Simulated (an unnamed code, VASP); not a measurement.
## As in VASP and in the unnamed code

```
As
1.0
     3.57049    0.00000    0.00000
    -1.78524    3.09213    0.00000
     0.00000    0.00000   19.39812
As
2
Direct
  0.33333 0.66667 0.46396
  0.66667 0.33333 0.53604
```

Alike in both runs: task single point; functional PBE; dispersion D3(BJ); k mesh 33 × 33 × 1; occupations gaussian, width 0.05 eV; no spin polarisation.

|  | VASP | unnamed code |
| --- | --- | --- |
| version | VASP 6.6.1 | unnamed code |
| potentials or method | VASP PAW PBE potentials, release 64 (As_d) | scalar-relativistic, plane waves, PAW |
| plane-wave cutoff (eV) | 400 | 420 |
| valence electrons in the cell | 30 | 30 |

|  | VASP | unnamed code | unnamed code less VASP |
| --- | --- | --- | --- |
| gap on the k mesh at the Fermi level (eV) | 1.54 | 1.54 | -0.004 |
| rms of the force components (eV/Å) | 0.013 | 0.001 | -0.0120 |

Atom by atom the forces differ by 0.012 eV/Å (rms over components).

Run times:

- unnamed code: 87 s of wall time on 1 thread of an Arm Neoverse N1, started by `dft run input.yaml --threads 1 --pin off --max-ram 2211MiB --backend cpu --events-out ev --progress --plain --runs-dir out`.

Each run was timed once on a host shared with other jobs, which can slow it. A run may also have computed things that aren't shown. The unnamed code was a development build. These times show the scale of the cost.
